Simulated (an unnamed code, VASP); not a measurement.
## Yb3InC: VASP beside the unnamed code

Contents of INCAR:

```
ALGO     = Normal         # electronic algorithm
EDIFF    = 1E-6           # SCF threshold, eV
ENCUT    = 520            # plane-wave cutoff, eV
GGA      = PE             # functional
ISIF     = 2              # what is computed and relaxed
ISMEAR   = -1             # smearing method
ISPIN    = 2              # spin polarisation
LASPH    = T              # aspherical terms in the spheres
LCHARG   = F              # write CHGCAR
LMAXMIX  = 6              # l up to which the mixer works
LORBIT   = 11             # projections on sites
LREAL    = F              # projectors in reciprocal space
LWAVE    = F              # write WAVECAR
MAGMOM   = 1 1 1 0 0      # initial moments
NBANDS   = 56             # bands
NELM     = 150            # most SCF steps
PREC     = Accurate       # precision mode
SIGMA    = 0.05           # smearing width, eV
```

KPOINTS

```
k-points
0
Gamma
  5 5 5
```

POSCAR

```
Yb3InC
1.0
    5.0292644526      0.0000000000      0.0000000000
    0.0000000000      5.0292644526      0.0000000000
    0.0000000000      0.0000000000      5.0292644526
Yb In C
3 1 1
Direct
    0.0000000000      0.5000000000      0.5000000000
    0.5000000000      0.5000000000      0.0000000000
    0.5000000000      0.0000000000      0.5000000000
    0.0000000000      0.0000000000      0.0000000000
    0.5000000000      0.5000000000      0.5000000000
```

input.yaml

```yaml
crystal:
  lattice:
    - [5.0292644526, 0.0, 0.0]
    - [0.0, 5.0292644526, 0.0]
    - [0.0, 0.0, 5.0292644526]
  atoms:
    - { symbol: Yb, position: [0.0, 0.5, 0.5], spin: 1.0 }
    - { symbol: Yb, position: [0.5, 0.5, 0.0], spin: 1.0 }
    - { symbol: Yb, position: [0.5, 0.0, 0.5], spin: 1.0 }
    - { symbol: In, position: [0.0, 0.0, 0.0] }
    - { symbol: C, position: [0.5, 0.5, 0.5] }
hamiltonian:
  xc: pbe
  pseudopotentials: { kind: paw }
magnetization:
  spin_polarized: true
kpoints:
  mp_grid: { grid: [5, 5, 5] }
scf:
  occupations: { method: fermi_dirac, width: 0.05 }
output:
  forces: true
  stress: true
  eigenvalues: true
```

Alike in both runs: task single point; functional PBE; k mesh 5 × 5 × 5; occupations fermi-dirac, width 0.05 eV; collinear spin.

|  | VASP | unnamed code |
| --- | --- | --- |
| version | VASP 6.6.1 | unnamed code |
| potentials or method | VASP PAW PBE potentials, release 64 (Yb, In_d, C) | unnamed-code PAW |
| plane-wave cutoff (eV) | 520 | 420 |
| valence electrons in the cell | 89 | 89 |

|  | VASP | unnamed code | unnamed code less VASP |
| --- | --- | --- | --- |
| gap on the k mesh at the Fermi level (eV) | none | none | - |
| pressure (GPa) | -3.5 | -2.9 | +0.53 |
| net moment per atom (μB) | 0.01 | 0.00 | -0.007 |

A gap of «none» marks a metal or a gap that the smearing closes.

Neither program's run includes spin-orbit coupling.

Run times:

- unnamed code: 12 s of wall time on 2 threads of an Arm Neoverse V2, started by `dft run input.yaml --threads 2 --pin off --max-ram 5120MiB --backend cpu --events-out ev --progress --plain --runs-dir out`.

Each run was timed once on a shared host, so it is rough. A run may also have computed things that aren't shown. The unnamed code was a development build. These times show the scale of the cost.
